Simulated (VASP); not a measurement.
HfGe, 2 atoms in the cell. Symmetry: P4/mmm, No. 123, tetragonal system. Conventional cell: a = 3.220 Å, b = 3.220 Å, c = 4.108 Å, α = 90.00°, β = 90.00°, γ = 90.00°. Hf (site symmetry 4/mmm) has 4 Ge at 2.28 Å within 3.0 Å. Ge (site symmetry 4/mmm) has 4 Hf at 2.28 Å within 3.0 Å. 

- Program: VASP 6.6.1
- Task: single point
- Functional: r2SCAN0
- Potentials or basis: VASP PAW PBE potentials, release 64 (Hf_pv, Ge_d)
- Cutoff: 520 eV
- k mesh: 4 × 4 × 4
- Occupations: fermi-dirac, width 0.05 eV
- Spin: no spin polarisation
- Dipole correction: no
- Grid for exact exchange (PRECFOCK): Normal
- Further INCAR settings: ALGO = Normal; EDIFF = 1e-06; NBANDS = 19
- Share of exact exchange: 0.25

Potentials or basis: VASP PAW PBE potentials, release 64 (Hf_pv, Ge_d).

The run is started by

```console
$ cat potpaw_PBE.64/Hf_pv/POTCAR potpaw_PBE.64/Ge_d/POTCAR > POTCAR
$ cp INCAR.step1 INCAR
$ mpirun -np 1 vasp_std > vasp.out
$ cp INCAR.step2 INCAR
$ mpirun -np 1 vasp_std > vasp.out
```

Hardware: 1 thread of Intel(R) Xeon(R) Platinum 8259CL CPU @ 2.50GHz (Skylake/Cascade Lake), on a shared host.

**Question.** How long does it take, and how much memory?

**Answer.** Run time: 22 min on 1 thread of Intel(R) Xeon(R) Platinum 8259CL CPU @ 2.50GHz (Skylake/Cascade Lake) (shared host), peak memory 0.18 GiB. Counts: k points 18.
